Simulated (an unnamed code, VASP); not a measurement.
## Two plane-wave programs on Ti3Al4Ni

```
Ti Al Ni
1.0
    -3.12460    3.12460    3.12460
     3.12460   -3.12460    3.12460
     3.12460    3.12460   -3.12460
Ti Al Ni
3 4 1
Direct
  0.00000 0.50000 0.50000
  0.50000 0.50000 0.00000
  0.50000 0.00000 0.50000
  0.50000 0.00000 0.00000
  0.00000 0.00000 0.50000
  0.50000 0.50000 0.50000
  0.00000 0.50000 0.00000
  0.00000 0.00000 0.00000
```

Alike in both runs: functional PBE; k mesh 8 × 8 × 8; occupations gaussian, width 0.1 eV; no spin polarisation.

The unnamed code relaxed the structure, and its values are those at the end. VASP's run is a single point on that final structure, the one shown.

|  | VASP | unnamed code |
| --- | --- | --- |
| version | VASP 6.6.1 | unnamed code |
| potentials or method | VASP PAW PBE potentials, release 64 (Ti_sv, Al, Ni) | scalar-relativistic, plane waves, PAW |
| plane-wave cutoff (eV) | 550 | 420 |
| valence electrons in the cell | 58 | 66 |

```csv
,VASP,unnamed code,unnamed code less VASP
gap on the k mesh at the Fermi level (eV),none,none,-
pressure (GPa),0.0,0.0,+0.01
```

A gap of «none» marks a metal or a gap that the smearing closes. The functional is the same, so the differences come from potentials, cutoffs and numerics. VASP's potentials hold 58 valence electrons a cell and the unnamed code's 66, so a difference there can come from the potentials and not from the codes.

Time and hardware:

- unnamed code: 31 s of wall time on 1 thread of an Arm Neoverse V2, started by `dft run input.yaml --threads 1 --pin off --max-ram 2560MiB --backend cpu --events-out ev --progress --plain --runs-dir out`.

Each time is that of a single run on a host shared with other jobs, which can slow it. The unnamed code's time covers its whole relaxation, of 3 steps. The unnamed code was a development build. These times show the scale of the cost.
